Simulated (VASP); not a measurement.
Wanted: the native input for a VASP 6.6.1 run.

| Item | Value |
| --- | --- |
| Task | single point |
| Functional | PBE |
| Dispersion | D3(BJ) |
| Potentials or basis | VASP PAW PBE potentials, release 64 (S, Ta_pv) |
| Cutoff | 400 eV |
| k mesh | 12 × 12 × 1 |
| Occupations | gaussian, width 0.1 eV |
| Spin | no spin polarisation |
| Dipole correction | yes |
| Further INCAR settings | ALGO = Normal; EDIFF = 1e-06; NBANDS = 32; NELMDL = -8 |

The structure of TaS2 lies in POSCAR:

```
TaS2
1.0
    3.3435339237      0.0000000000      0.0000000000
   -1.6717669619      2.8955853164      0.0000000000
    0.0000000000      0.0000000000     23.6702361997
S Ta
4 2
Direct
    0.6666666667      0.3333333333      0.1901121713
    0.3333333333      0.6666666667      0.3204496160
    1.0000000000      0.0000000000      0.4953528136
    0.6666666667      0.3333333333      0.6256902582
    0.0000000000      0.0000000000      0.2552808936
    0.3333333333     -0.3333333333      0.5605215359
```

This cell differs from its parent crystal: layers slid over each other.

The input as run:

INCAR

```
PREC = Accurate ; ENCUT = 400
EDIFF = 1E-6 ; ISMEAR = 0
SIGMA = 0.1 ; LREAL = F
LASPH = T ; NELM = 120
ALGO = Normal ; ISIF = 2
LWAVE = F ; LCHARG = T
LDIPOL = T ; IDIPOL = 3
DIPOL = 0.5 0.5 0.408 ; GGA = PE
IVDW = 12 ; LELF = T
LVHAR = T ; LVACPOTAV = T
NBANDS = 32 ; GGA_COMPAT = F
NELMDL = -8
```

KPOINTS

```
Automatic mesh
0
Gamma
  12 12 1
```

Potentials or basis: VASP PAW PBE potentials, release 64 (S, Ta_pv).

Command:

```sh
$ cat potpaw_PBE.64/S/POTCAR potpaw_PBE.64/Ta_pv/POTCAR > POTCAR
$ mpirun -np 1 vasp_std > vasp.out
```

Results of the run:

```yaml
Largest_force: 0.053 eV/Å
Band_gap_on_the_k_mesh: zero (bands 23 and 24 overlap by 2.62 eV)
Dispersion_energy_per_atom: -0.311 eV
```

Caveat: the cell differs from its parent crystal (layers slid over each other); spin-orbit coupling is left out, which moves the levels of the heavy elements.

Wall time 2.5 min on 1 thread of Intel Xeon 8481C, with other jobs on the host, peak memory 0.32 GiB.
